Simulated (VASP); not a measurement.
# MgWCl4O (C2) in VASP: single point with PBE

Aim: the single point of MgWCl4O with PBE.

Everything below comes from runs of VASP 6.6.1. Logs are shortened: lines on timing, memory, paths and dates and some standing lists are left out, and cuts for length are marked.

**1. The cell of the first run**

It takes space group C2 (No. 5, monoclinic). The conventional cell has a = 12.508 Å, b = 3.919 Å, c = 8.841 Å, α = 90.00°, β = 134.93°, γ = 90.00°. Mg (site symmetry 2) has 4 Cl at 2.39 to 2.40 Å within 3.2 Å. Within 2.6 Å of W (site symmetry 2) lie 2 O at 1.96 Å and 4 Cl at 2.52 Å. Cl (site symmetry 1) has 1 Mg at 2.39 Å and 1 W at 2.52 Å and 2 O at 3.12 to 3.27 Å within 3.3 Å. Cl (site symmetry 1) has 1 Mg at 2.40 Å and 1 W at 2.52 Å and 2 O at 3.13 to 3.26 Å within 3.3 Å. Within 2.6 Å of O (site symmetry 2) lie 2 W at 1.96 Å.

**2. Single point, PBE**

Contents of INCAR:

```
  PREC = Accurate
  ENCUT = 840
  EDIFF = 1E-6
  ISMEAR = 0
  SIGMA = 0.1
  LREAL = False
  LASPH = True
  NELM = 120
  ALGO = Normal
  ISIF = 2
  LWAVE = False
  LCHARG = False
  GGA = PE
  NBANDS = 38
  GGA_COMPAT = False
```

Contents of KPOINTS:

```
Automatic mesh
0
Gamma
  6 6 4
```

Contents of POSCAR:

```
MgWCl4O
1.0
    6.2541111396     -1.9592538277      0.0000000000
    6.2541111396      1.9592538277      0.0000000000
   -6.2442821969      0.0000000000      6.2584942138
Mg W Cl O
1 1 4 1
Direct
    0.3134920000      0.6865080000      0.5000000000
    0.0588690000      0.9411310000      0.0000000000
    0.3640670000      0.1820710000      0.1933380000
    0.8179290000      0.6359330000      0.8066620000
    0.9518300000      0.8879640000      0.6467010000
    0.1120360000      0.0481700000      0.3532990000
    0.5590445000      0.4409555000      0.0000000000
```

Potentials or basis: VASP PAW PBE potentials, release 64 (Mg_sv, W_sv, Cl, O).

Started as:

```bash
> cat potpaw_PBE.64/Mg_sv/POTCAR potpaw_PBE.64/W_sv/POTCAR potpaw_PBE.64/Cl/POTCAR potpaw_PBE.64/O/POTCAR > POTCAR
> mpirun -np 1 vasp_std > vasp.out
```

OUTCAR:

```text
PREC = Accurate
   ENCUT = 840
   EDIFF = 1E-6
   ISMEAR = 0
   LREAL = False
   LASPH = True
   NELM = 120
   ISIF = 2
   GGA = PE

 ion  position               nearest neighbor table
   1  0.313  0.687  0.500-   4 2.39   3 2.39   6 2.40   5 2.40
   2  0.059  0.941  0.000-   7 1.96   7 1.96   6 2.52   5 2.52   4 2.52   3 2.52
   3  0.364  0.182  0.193-   1 2.39   2 2.52
   4  0.818  0.636  0.807-   1 2.39   2 2.52
   5  0.952  0.888  0.647-   1 2.40   2 2.52
   6  0.112  0.048  0.353-   1 2.40   2 2.52
   7  0.559  0.441  0.000-   2 1.96   2 1.96

  LATTYP: Found a base centered monoclinic cell.
 ALAT       =    12.5082222792
 B/A-ratio  =     0.3132745460
 C/A-ratio  =     0.7067993755
 COS(beta)  =    -0.7063025503

  Lattice vectors:

 A1 = (   6.2541111396,  -1.9592538277,   0.0000000000)
 A2 = (   6.2541111396,   1.9592538277,   0.0000000000)
 A3 = (  -6.2442821969,   0.0000000000,   6.2584942138)

Analysis of symmetry for initial positions (statically):
=====================================================================
 Subroutine PRICEL returns:
 Original cell was already a primitive cell.

 Routine SETGRP: Setting up the symmetry group for a
 base centered monoclinic supercell.

 Subroutine GETGRP returns: Found  2 space group operations
 (whereof  2 operations were pure point group operations)
 out of a pool of  4 trial point group operations.

The static configuration has the point symmetry C_2 .

Analysis of symmetry for dynamics (positions and initial velocities):
=====================================================================
 Subroutine PRICEL returns:
 Original cell was already a primitive cell.

 Routine SETGRP: Setting up the symmetry group for a
 base centered monoclinic supercell.

 Subroutine GETGRP returns: Found  2 space group operations
 (whereof  2 operations were pure point group operations)
 out of a pool of  4 trial point group operations.

The dynamic configuration has the point symmetry C_2 .

 Subroutine INISYM returns: Found  2 space group operations
 (whereof  2 operations are pure point group operations),
 and found     1 'primitive' translations

----------------------------------------------------------------------------------------

                                     Primitive cell

  volume of cell :     153.3756

  direct lattice vectors                    reciprocal lattice vectors
     6.254111140 -1.959253828  0.000000000     0.079947412 -0.255199195  0.079765865
     6.254111140  1.959253828  0.000000000     0.079947412  0.255199195  0.079765865
    -6.244282197  0.000000000  6.258494214     0.000000000  0.000000000  0.159782843

  length of vectors
     6.553821916  6.553821916  8.840803695     0.279071337  0.279071337  0.159782843

  position of ions in fractional coordinates (direct lattice)
     0.313492000  0.686508000  0.500000000
     0.058869000  0.941131000  0.000000000
     0.364067000  0.182071000  0.193338000
     0.817929000  0.635933000  0.806662000
     0.951830000  0.887964000  0.646701000
     0.112036000  0.048170000  0.353299000
     0.559044500  0.440955500  0.000000000

  ion indices of the primitive-cell ions
   primitive index   ion index
                 1           1
                 2           2
                 3           3
                 4           4
                 5           5
                 6           6
                 7           7

----------------------------------------------------------------------------------------

 KPOINTS: Automatic mesh

Automatic generation of k-mesh.
 Grid dimensions read from file:
 generate k-points for:    6    6    4

 Generating k-lattice:

  Cartesian coordinates                     Fractional coordinates (reciprocal lattice)
     0.013324569 -0.042533199  0.013294311     0.166666667  0.000000000  0.000000000
     0.013324569  0.042533199  0.013294311     0.000000000  0.166666667  0.000000000
     0.000000000  0.000000000  0.039945711     0.000000000  0.000000000  0.250000000

  Length of vectors
     0.046511889  0.046511889  0.039945711

  Shift w.r.t. Gamma in fractional coordinates (k-lattice)
     0.000000000  0.000000000  0.000000000

 Subroutine IBZKPT returns following result:
 ===========================================

 Found     47 irreducible k-points:

 Following reciprocal coordinates:
            Coordinates               Weight
  0.000000  0.000000  0.000000      1.000000
  0.166667 -0.000000  0.000000      4.000000
  0.333333 -0.000000 -0.000000      4.000000
  0.500000 -0.000000 -0.000000      2.000000
  0.166667  0.166667  0.000000      2.000000
  0.333333  0.166667 -0.000000      4.000000
[... 16 lines left out ...]
 -0.333333  0.166667  0.250000      4.000000
 -0.166667  0.166667  0.250000      4.000000
 [... further k-points ...]
   k-points           NKPTS =     47   k-points in BZ     NKDIM =     47   number of bands    NBANDS=     38
   number of dos      NEDOS =    301   number of ions     NIONS =      7
   total plane-waves  NPLWV = 344064
   dimension x,y,z NGX =    64 NGY =   64 NGZ =   84
   dimension x,y,z NGXF=   128 NGYF=  128 NGZF=  168
   ions per type =               1   1   4   1
   NGX,Y,Z   is equivalent  to a cutoff of  16.23, 16.23, 15.80 a.u.
   NGXF,Y,Z  is equivalent  to a cutoff of  32.47, 32.47, 31.59 a.u.
 SYSTEM =  unknown system
   PREC   = accura    normal or accurate (medium, high low for compatibility)
   ISTART =      0    job   : 0-new  1-cont  2-samecut
   ICHARG =      2    charge: 1-file 2-atom 10-const
   ISPIN  =      1    spin polarized calculation?
   LNONCOLLINEAR =      F non collinear calculations
   LSORBIT =      F    spin-orbit coupling
   LASPH  =      T    aspherical Exc in radial PAW
   ENCUT  =  840.0 eV  61.74 Ry    7.86 a.u.  15.49 15.49 20.89*2*pi/ulx,y,z
   NELM   =    120;   NELMIN=  2; NELMDL= -5     # of ELM steps
   EDIFF  = 0.1E-05   stopping-criterion for ELM
   LREAL  =      F    real-space projection
   EDIFFG = 0.1E-04   stopping-criterion for IOM
   NSW    =      0    number of steps for IOM
   IBRION =     -1    ionic relax: 0-MD 1-quasi-New 2-CG
   NFREE  =      0    steps in history (QN), initial steepest desc. (CG)
   ISIF   =      2    stress and relaxation
   ISYM   =      2    0-nonsym 1-usesym 2-fastsym
   POTIM  = 0.5000    time-step for ionic-motion
   TEBEG  =    0.0;   TEEND  =   0.0 temperature during run
   PSTRESS=    0.0 pullay stress
   NELECT =      58.0000    total number of electrons
   NUPDOWN=      -1.0000    fix difference up-down
   EMIN   =  10.00;   EMAX   =-10.00  energy-range for DOS
   EFERMI =   0.00;   METHOD = LEGACY
   ISMEAR =     0;   SIGMA  =   0.10  broadening in eV -4-tet -1-fermi 0-gaus
   EFERMI_NEDOS =   21; number of points for ismear=-14 and -15
   IALGO  =     38    algorithm
   IMIX   =      4    mixing-type and parameters
     AMIX     =   0.40;   BMIX     =  1.00
     AMIX_MAG =   1.60;   BMIX_MAG =  1.00
  volume/ion in A,a.u.               =      21.91       147.86
  Fermi-wavevector in a.u.,A,eV,Ry     =   1.183856  2.237163 19.068761  1.401514
  Thomas-Fermi vector in A             =   2.320082
   LORBIT       =      0    0 simple, 1 ext, 2 COOP (PROOUT), +10 PAW based schemes
   GGA     = PE    functional components
   LHFCALC =     F    Hartree Fock is set to
   AEXX    =    0.0000 exact exchange contribution
   IVDW    =     0    specifies the selected vdW correction
   LEPSILON=     F    determine dielectric tensor
   LRPA    =     F    only Hartree local field effects (RPA)
 non-spin polarized calculation
 Gauss-broadening in eV      SIGMA  =   0.10
  energy-cutoff  :      840.00
  volume of cell :      153.38
 maximum number of plane-waves:      8525
 NGX is ok and might be reduce to    64

 number of electron      57.9999998 magnetization

 Free energy of the ion-electron system (eV)
  ---------------------------------------------------
  ext. energy  EPLUGINS =         0.00000000
  ---------------------------------------------------
  free energy    TOTEN  =       -35.68255031 eV

  energy without entropy =      -35.64246297  energy(sigma->0) =      -35.66250664

 E-fermi :   3.2166     XC(G=0):  -8.9067

 val. band max:        3.2134398056   @ k =   0.3333  -0.0000  -0.0000
 cond. band min:       3.2207279622   @ k =   0.5000   0.1667   0.5000
 fundamental gap:      0.0072881566
 Fermi energy:         3.2165745659

 k-point     1 :       0.0000    0.0000    0.0000
  band No.  band energies     occupation
      1     -73.4671      2.00000
      2     -72.2699      2.00000
      3     -40.2629      2.00000
      4     -40.2083      2.00000
      5     -40.2074      2.00000
      6     -36.6402      2.00000
[... 30 lines left out ...]
     37       9.2536      0.00000
     38       9.5072      0.00000

 k-point     2 :       0.1667   -0.0000    0.0000
  band No.  band energies     occupation
      1     -73.4670      2.00000
      2     -72.2698      2.00000
      3     -40.2632      2.00000
      4     -40.2082      2.00000
      5     -40.2074      2.00000
      6     -36.6557      2.00000
[... 30 lines left out ...]
     37       9.3039      0.00000
     38       9.5800      0.00000

 k-point     3 :       0.3333   -0.0000   -0.0000
  band No.  band energies     occupation
      1     -73.4670      2.00000
      2     -72.2696      2.00000
      3     -40.2638      2.00000
      4     -40.2082      2.00000
      5     -40.2073      2.00000
      6     -36.6864      2.00000
[... 30 lines left out ...]
     37       9.7264      0.00000
     38      10.2078      0.00000

 k-point     4 :       0.5000   -0.0000   -0.0000
  band No.  band energies     occupation
      1     -73.4670      2.00000
      2     -72.2695      2.00000
      3     -40.2641      2.00000
      4     -40.2081      2.00000
      5     -40.2073      2.00000
      6     -36.7017      2.00000
[... 30 lines left out ...]
     37       9.8549      0.00000
     38      10.3120      0.00000
[... 703 lines left out ...]
      4     -40.2082      2.00000
      5     -40.2073      2.00000
      6     -36.6864      2.00000
[... 30 lines left out ...]
     37       9.7715      0.00000
     38      10.2375      0.00000

 k-point    23 :      -0.3333    0.1667    0.2500
  band No.  band energies     occupation
      1     -73.4670      2.00000
      2     -72.2695      2.00000
      3     -40.2641      2.00000
      4     -40.2081      2.00000
      5     -40.2073      2.00000
      6     -36.7017      2.00000
[... 30 lines left out ...]
     37       9.7426      0.00000
     38      10.4057      0.00000

 k-point    24 :      -0.1667    0.1667    0.2500
  band No.  band energies     occupation
      1     -73.4670      2.00000
      2     -72.2696      2.00000
      3     -40.2638      2.00000
      4     -40.2082      2.00000
      5     -40.2073      2.00000
      6     -36.6864      2.00000
[... 30 lines left out ...]
     37       9.7319      0.00000
     38      10.1998      0.00000

 [... further k-points ...]

------------------------ aborting loop because EDIFF is reached ----------------------------------------

  FORCE on cell =-STRESS in cart. coord.  units (eV):
  Direction    XX          YY          ZZ          XY          YZ          ZX
  --------------------------------------------------------------------------------------
  -------------------------------------------------------------------------------------
  Total       -2.6580839     -5.8018795     -2.6268471      0.0000000      0.0000000     -0.0024178
  in kB      -27.7666261    -60.6070490    -27.4403232      0.0000000      0.0000000     -0.0252565
  external PRESSURE =     -38.6046661 kB  Pullay stress =       0.0000000 kB

 VOLUME and BASIS-vectors are now :
 -----------------------------------------------------------------------------
  energy-cutoff  :      840.00
  volume of cell :      153.38
      direct lattice vectors                 reciprocal lattice vectors
     6.254111140 -1.959253828  0.000000000     0.079947412 -0.255199195  0.079765865
     6.254111140  1.959253828  0.000000000     0.079947412  0.255199195  0.079765865
    -6.244282197  0.000000000  6.258494214     0.000000000  0.000000000  0.159782843

 POSITION                                       TOTAL-FORCE (eV/Angst)
 -----------------------------------------------------------------------------------
      3.13197      0.73083      3.12925        -0.000000      0.009887      0.000000
      6.25411      1.72858      0.00000         0.000000     -0.019890      0.000000
      2.20835     -0.35658      1.21000        -0.478100      0.003702     -0.349039
      4.05559     -0.35658      5.04849         0.478100      0.003702      0.349039
      7.46809     -0.12513      4.04737        -0.323743      0.015367      0.478470
     -1.20415     -0.12513      2.21112         0.323743      0.015367     -0.478470
      6.25411     -0.23137      0.00000         0.000000     -0.028135      0.000000
 -----------------------------------------------------------------------------------
    total drift:                               -0.000000     -0.000184      0.000000

  FREE ENERGIE OF THE ION-ELECTRON SYSTEM (eV)
  ---------------------------------------------------
  free  energy   TOTEN  =       -35.6825503132 eV

  energy  without entropy=      -35.6424629724  energy(sigma->0) =      -35.66250664
```

It took 11 min on 1 thread of Intel Xeon Platinum 8488C (Sapphire Rapids), shared host; peak memory 1 GiB.

What came out:

| Item | Value |
| --- | --- |
| Free energy | -35.6826 eV |
| Pressure | -3.9 GPa |
| Largest force | 0.592 eV/Å |
| Band gap on the k mesh | zero (bands 29 and 30 overlap by 0.30 eV) |

Forces on the atoms (eV/Å):
```
Mg   0.000  0.010  0.000
W    0.000 -0.020  0.000
Cl  -0.478  0.004 -0.349
Cl   0.478  0.004  0.349
Cl  -0.324  0.015  0.478
Cl   0.324  0.015 -0.478
O    0.000 -0.028  0.000
```

Stress tensor (GPa, compression positive):
```
-2.78  0.00  0.00
 0.00 -6.06  0.00
 0.00  0.00 -2.74
```

Caveat: the cell stands under tension; spin-orbit coupling is left out, which moves the levels of the heavy elements.
